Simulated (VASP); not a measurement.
Wanted: the native input for a VASP 6.6.1 run.

```yaml
Task: single point
Functional: LDA
Potentials_or_basis: VASP PAW LDA potentials, release 64 (Ti_sv, O)
Cutoff: 600 eV
k_mesh: 8 × 8 × 6
Occupations: fermi-dirac, width 0.05 eV
Spin: no spin polarisation
Dipole_correction: no
Further_INCAR_settings: ALGO = Normal; EDIFF = 1e-06; NBANDS = 33
```

The structure of TiO2 lies in POSCAR:

```
TiO2
1.0
    2.6439650609     -2.6440309270     -0.0195324717
    2.6439650609      2.6440309270     -0.0195324717
   -2.6077477694      0.0000000000      4.7477180359
Ti O
2 4
Direct
    0.8749372820      0.1250627180      0.7500000000
    0.1250627180      0.8749372820      0.2500000000
    0.0831009731      0.3329083546      0.1659186566
    0.9168990269      0.6670916454      0.8340813434
    0.6670916454      0.9168990269      0.3340813434
    0.3329083546      0.0831009731      0.6659186566
```

One way to write it, as run:

INCAR

```
SYSTEM = TiO2
PREC = Accurate ; ENCUT = 600
EDIFF = 1E-6 ; ISMEAR = -1
SIGMA = 0.05 ; LREAL = .FALSE.
LASPH = .TRUE. ; NELM = 120
ALGO = Normal ; ISIF = 2
LWAVE = .FALSE. ; LCHARG = .FALSE.
GGA = CA ; NBANDS = 33
GGA_COMPAT = .FALSE.
```

KPOINTS

```
Automatic mesh
0
G
  8 8 6
  0 0 0
```

Potentials or basis: VASP PAW LDA potentials, release 64 (Ti_sv, O).

Launch:

```console
$ cat potpaw_LDA.64/Ti_sv/POTCAR potpaw_LDA.64/O/POTCAR > POTCAR
$ mpirun -np 1 vasp_std > vasp.out
```

Results of the run:

```yaml
Pressure: 1.0 GPa
Largest_force: 0.034 eV/Å
Band_gap_on_the_k_mesh: 2.11 eV (least direct gap 2.43 eV)
```

It took 11 min on 1 thread of Oxide Virtual Turin-like Processor (shared host), peak memory 0.31 GiB.
